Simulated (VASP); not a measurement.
RaH2, 3 atoms in the cell. The structure is tetragonal, space group I4/mmm (No. 139). The conventional cell has a = 4.786 Å, b = 4.786 Å, c = 6.755 Å, α = 90.00°, β = 90.00°, γ = 90.00°. Ra (site symmetry 4/mmm) has 8 H at 2.93 Å within 3.9 Å. Within 3.9 Å of H (site symmetry -4m2) lie 4 Ra at 2.93 Å and 6 H at 3.38 Å. 

- Program: VASP 6.6.1
- Task: single point
- Functional: PBE
- Potentials or basis: VASP PAW PBE potentials, release 64 (Ra_sv, H)
- Cutoff: 500 eV
- k mesh: 8 × 8 × 8
- Occupations: gaussian, width 0.05 eV
- Spin: no spin polarisation
- Dipole correction: no
- Further INCAR settings: ALGO = Normal; EDIFF = 1e-06; NBANDS = 13

Potentials or basis: VASP PAW PBE potentials, release 64 (Ra_sv, H).

Command:

```bash
$ cat potpaw_PBE.64/Ra_sv/POTCAR potpaw_PBE.64/H/POTCAR > POTCAR
$ mpirun -np 1 vasp_std > vasp.out
```

Hardware: 1 thread of Intel Xeon 8259CL, on a shared host.

Question: Estimate the wall time of this run.

Answer: It took 3.1 min on 1 thread of Intel Xeon 8259CL, with other jobs on the host, peak memory 0.26 GiB. Counts: scf iterations 22, k points 59.
